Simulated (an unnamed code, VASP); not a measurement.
## HgTe in VASP and in the unnamed code

```
CELL_PARAMETERS angstrom
4.62558 0.00000 0.00000
-2.31279 4.00587 0.00000
2.31279 1.33529 3.74593
ATOMIC_POSITIONS crystal
Te 0.00139 0.50069 0.49792
Hg 0.49861 0.24931 0.25208
```

Alike in both runs: task single point; functional PBEsol; k mesh 9 × 9 × 9; occupations gaussian, width 0.1 eV; collinear spin.

```csv
,VASP,unnamed code
version,VASP 6.6.1,unnamed code
potentials or method,"VASP PAW PBE potentials, release 64 (Te, Hg)","scalar-relativistic, plane waves, PAW"
plane-wave cutoff (eV),500,420
valence electrons in the cell,18,36
```

The unnamed code gave:

```
gap on the k mesh at the Fermi level (eV)                     : none
pressure (GPa)                                                : -0.3
traceless stress, the component that is largest in VASP (GPa) : 0.20
rms of the force components (eV/Å)                            : 0.005
```

Question: What did VASP give for the same quantities?

Answer: gap on the k mesh at the Fermi level (eV): none; pressure (GPa): -0.2; traceless stress, the component that is largest in VASP (GPa): 0.20; rms of the force components (eV/Å): 0.005.

VASP's potentials were made for PBE, not for PBEsol. Atom by atom the forces differ by 0.000 eV/Å (rms over components). A gap of «none» marks a metal or a gap that the smearing closes. VASP's potentials hold 18 valence electrons a cell and the unnamed code's 36, so a difference there can come from the potentials and not from the codes. The unnamed code's warnings: no starting moments.

Spin-orbit coupling is off throughout.

Run times:

- unnamed code: 6 s of wall time on 2 threads of an Intel Xeon 6975P-C (Granite Rapids), started by `dft run input.yaml --threads 2 --pin off --max-ram 5120MiB --backend cpu --events-out ev --progress --plain --runs-dir out`.

Each time is that of a single run on a shared host, so it is rough. A time includes anything else that the run computed. The unnamed code was a development build.
